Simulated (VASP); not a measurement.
Input of a VASP 6.6.1 run:

INCAR

```
ALGO = Normal
EDIFF = 1E-6
ENCUT = 500
GGA = CA
GGA_COMPAT = False
ISIF = 2
ISMEAR = 0
LASPH = True
LCHARG = True
LELF = True
LREAL = False
LVHAR = True
LWAVE = False
NBANDS = 11
NELM = 120
PREC = Accurate
SIGMA = 0.01
```

The input KPOINTS:

```
k-points
0
Gamma
  10 10 10
```

File POSCAR:

```
Si
1.0
    0.0000000000      2.7009778478      2.7009778478
    2.7009778478      0.0000000000      2.7009778478
    2.7009778478      2.7009778478      0.0000000000
Si
2
Direct
    0.0000000000      0.0000000000      0.0000000000
    0.2500000000      0.2500000000      0.2500000000
```

Potentials or basis: VASP PAW LDA potentials, release 64 (Si).

Run with:

```bash
$ cat potpaw_LDA.64/Si/POTCAR > POTCAR
$ mpirun -np 1 vasp_std > vasp.out
```

Q: What does it give for the band gap on the k mesh?

A: 0.45 eV (least direct gap 2.53 eV).

Q: Estimate the pressure.

A: 0.0 GPa.

A k mesh can miss the band edges.

Run time: the LDA single point behind this (2 atoms in its input) took 8 s on one MPI rank of Intel Xeon (Emerald Rapids). The host was shared with other jobs.
